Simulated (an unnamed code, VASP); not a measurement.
Sr in VASP and in the unnamed code

Contents of INCAR:

```
SYSTEM = Sr
ALGO = Normal
EDIFF = 1E-6
ENCUT = 500
GGA = CA
GGA_COMPAT = .FALSE.
ISIF = 2
ISMEAR = 0
LASPH = .TRUE.
LCHARG = .FALSE.
LREAL = .FALSE.
LWAVE = .FALSE.
NBANDS = 11
NELM = 120
PREC = Accurate
SIGMA = 0.2
```

The input KPOINTS:

```
k-points
0
G
  9 9 9
  0 0 0
```

Contents of POSCAR:

```
Sr
1.0
    0.0000000000      2.9028949114      2.9028949114
    2.9028949114      0.0000000000      2.9028949114
    2.9028949114      2.9028949114      0.0000000000
Sr
1
Direct
    0.0000000000      0.0000000000      0.0000000000
```

Input for the unnamed code:

```yaml
crystal:
  lattice:
    - [0.0, 2.9028949114, 2.9028949114]
    - [2.9028949114, 0.0, 2.9028949114]
    - [2.9028949114, 2.9028949114, 0.0]
  atoms:
    - { symbol: Sr, position: [0.0, 0.0, 0.0] }
hamiltonian:
  xc: lda
  pseudopotentials:
    kind: paw
    paw:
      Sr: "pseudopotentials/Sr.paw"
basis:
  ecutwfc: 420
  fft_grid_basis: typed
kpoints:
  mp_grid: { grid: [9, 9, 9], shift: [0, 0, 0] }
magnetization:
  spin_polarized: false
scf:
  occupations: { method: gaussian, width: 0.2 }
  lower_state_search: "off"
output:
  stress: true
```

Alike in both runs: task single point; functional LDA; k mesh 9 × 9 × 9; occupations gaussian, width 0.2 eV; no spin polarisation.

|  | VASP | unnamed code |
| --- | --- | --- |
| version | VASP 6.6.1 | unnamed code |
| potentials or method | VASP PAW LDA potentials, release 64 (Sr_sv), cutoff 500 eV | plane waves (420 eV) with PAW, scalar-relativistic |
| valence electrons in the cell | 10 | 10 |

|  | VASP | unnamed code | unnamed code less VASP |
| --- | --- | --- | --- |
| pressure (GPa) | 0.0 | 0.0 | +0.01 |

LDA's correlation is that of Perdew and Zunger in VASP and of Perdew and Wang (1992) in the unnamed code.

Cost of the runs:

|  | VASP | unnamed code |
| --- | --- | --- |
| wall time | not given | 0.66 s |
| run on | 1 core | 2 threads |
| processor | AMD EPYC 7R13 (Zen 3) | Arm Neoverse V1 |
| launch command | `mpirun -np 1 vasp_std > vasp.out` | `dft run input.yaml --threads 2 --pin off --max-ram 5120MiB --backend cpu --events-out ev --progress --plain --runs-dir out` |

Each run was timed once on a host shared with other jobs, which can slow it. A run may also have computed things that aren't shown. The unnamed code was a development build.
